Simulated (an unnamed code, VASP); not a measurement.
# CdSn2: VASP beside the unnamed code

```
Cd Sn
1.0
     0.00000    3.32788    3.32788
     3.32788    0.00000    3.32788
     3.32788    3.32788    0.00000
Cd Sn
1 2
Direct
  0.00000 0.00000 0.00000
  0.25000 0.25000 0.25000
  0.75000 0.75000 0.75000
```

Alike in both runs: task relaxation of cell and atoms; functional PBE; k mesh 4 × 4 × 4; occupations gaussian, width 0.1 eV; no spin polarisation.

```csv
,VASP,unnamed code
version,VASP 6.6.1,unnamed code
potentials or method,"VASP PAW PBE potentials, release 64 (Cd, Sn_d), cutoff 600 eV","scalar-relativistic, plane waves, PAW"
valence electrons in the cell,40,48
```

|  | VASP | unnamed code | unnamed code less VASP |
| --- | --- | --- | --- |
| gap on the k mesh at the Fermi level, each at its own relaxed structure (eV) | none | none | - |
| relaxed volume (Å³/atom) | 29.15 | 28.94 | -0.210 |
| relaxed cell length with the largest relative difference (Å) | 4.982 | 4.970 | -0.0120 |

A gap of «none» marks a metal or a gap that the smearing closes. VASP's potentials hold 40 valence electrons a cell and the unnamed code's 48, so a difference there can come from the potentials and not from the codes.

The k mesh is coarse, so the values compare programs but aren't converged. Noted on VASP's run: the volume moved by over 15 %.

Time and hardware:

|  | VASP | unnamed code |
| --- | --- | --- |
| wall time | not given | 5.3 s |
| run on | 1 core | 1 thread |
| processor | Intel Xeon 6975P-C (Granite Rapids) | Arm Neoverse V2 |
| launch command | `mpirun -np 1 vasp_std > vasp.out` | `dft run input.yaml --threads 1 --pin off --max-ram 2560MiB --backend cpu --events-out ev --progress --plain --runs-dir out` |

Each run was timed once on a host shared with other jobs, which can slow it. The unnamed code's time covers its whole relaxation, of 4 steps. The unnamed code was a development build.
